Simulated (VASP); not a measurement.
Ge2Pt3, 5 atoms in the cell. It takes space group Pm-3m (No. 221, cubic). The conventional cell has a = 4.682 Å, b = 4.682 Å, c = 4.682 Å, α = 90.00°, β = 90.00°, γ = 90.00°. Within 3.1 Å of Ge (site symmetry m-3m) lie 6 Pt at 2.34 Å. Within 4.4 Å of Ge (site symmetry m-3m) lie 12 Pt at 3.31 Å and 8 Ge at 4.05 Å. Within 3.1 Å of Pt (site symmetry 4/mmm) lie 2 Ge at 2.34 Å. The cell was generated, and may not be a known phase.

| Property | Result |
| --- | --- |
| Program | VASP 6.6.1 |
| Task | single point |
| Functional | PBE |
| Potentials or basis | VASP PAW PBE potentials, release 64 (Ge_d, Pt) |
| Cutoff | 500 eV |
| k mesh | 4 × 4 × 4 |
| Occupations | gaussian, width 0.2 eV |
| Spin | no spin polarisation |
| Dipole correction | no |
| Further INCAR settings | ALGO = Normal; EDIFF = 1e-06; NBANDS = 37 |

Potentials or basis: VASP PAW PBE potentials, release 64 (Ge_d, Pt).

Command:

```console
$ cat potpaw_PBE.64/Ge_d/POTCAR potpaw_PBE.64/Pt/POTCAR > POTCAR
$ mpirun -np 1 vasp_std > vasp.out
```

Hardware: 1 thread of Intel Xeon 8481C, on a shared host.

Estimate the wall time of this run.

Run time: 32 s on 1 thread of Intel Xeon 8481C, on a shared host, peak memory 0.21 GiB. Counts: scf iterations 13, k points 10.
